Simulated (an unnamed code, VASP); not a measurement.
## One calculation of AlRu, two programs

POSCAR

```
AlRu
1.0
    2.8420200000      0.0000000000      0.0000000000
    0.0000000000      2.8420200000      0.0000000000
    0.0000000000      0.0000000000      2.9916000000
Al Ru
1 1
Direct
    0.0000000000      0.0000000000      0.0000000000
    0.5000000000      0.5000000000      0.5000000000
```

File INCAR.step1:

```
ALGO = Normal
EDIFF = 1E-4
ENCUT = 520
GGA = PE
ISMEAR = 0
LASPH = True
LCHARG = False
LREAL = False
LWAVE = True
NBANDS = 16
NELM = 100
PREC = Accurate
SIGMA = 0.15
```

INCAR.step2

```
ALGO = Normal
EDIFF = 1E-7
ENCUT = 520
ISIF = 2
ISMEAR = 0
ISTART = 1
LASPH = True
LCHARG = False
LMIXTAU = True
LREAL = False
LWAVE = False
METAGGA = R2SCAN
NBANDS = 16
NELM = 100
PREC = Accurate
SIGMA = 0.15
```

The input KPOINTS:

```
k-points
0
Gamma
  16 16 16
```

Input for the unnamed code:

```yaml
crystal:
  lattice:
    - [2.84202, 0.0, 0.0]
    - [0.0, 2.84202, 0.0]
    - [0.0, 0.0, 2.9916]
  atoms:
    - { symbol: Al, position: [0.0, 0.0, 0.0] }
    - { symbol: Ru, position: [0.5, 0.5, 0.5] }
basis:
  ecutwfc: 500
kpoints:
  mp_grid: { grid: [16, 16, 16] }
hamiltonian:
  xc: r2scan
scf:
  occupations: { method: gaussian, width: 0.15 }
output:
  forces: true
  stress: true
  eigenvalues: true
```

Change from the starting cell: strain -0.050 along x and y, +0.000 along z, atoms carried along.

Alike in both runs: task single point; functional r2SCAN; k mesh 16 × 16 × 16; occupations gaussian, width 0.15 eV; no spin polarisation.

|  | VASP | unnamed code |
| --- | --- | --- |
| version | VASP 6.6.1 | unnamed code |
| potentials or method | VASP PAW PBE potentials, release 64 (Al, Ru_pv) | scalar-relativistic, plane waves, PAW |
| plane-wave cutoff (eV) | 520 | 500 |
| valence electrons in the cell | 17 | 19 |

```tsv
	VASP	unnamed code	unnamed code less VASP
gap on the k mesh at the Fermi level (eV)	none	none	-
pressure (GPa)	26.0	25.6	-0.39
traceless stress, the component that is largest in VASP (GPa)	-8.01	-7.97	+0.040
```

VASP's potentials were made for PBE, not for r2SCAN. A gap of «none» marks a metal or a gap that the smearing closes. VASP's potentials hold 17 valence electrons a cell and the unnamed code's 19, so a difference there can come from the potentials and not from the codes.

How long it took:

- unnamed code: 9.4 s of wall time on 1 thread of an Intel Xeon 6975P-C (Granite Rapids), started by `dft run input.yaml --threads 1 --pin off --max-ram 2560MiB --backend cpu --events-out ev --progress --plain --runs-dir out`.

Each run was timed once on a shared host, so it is rough. A time includes anything else that the run computed. The unnamed code was a development build.
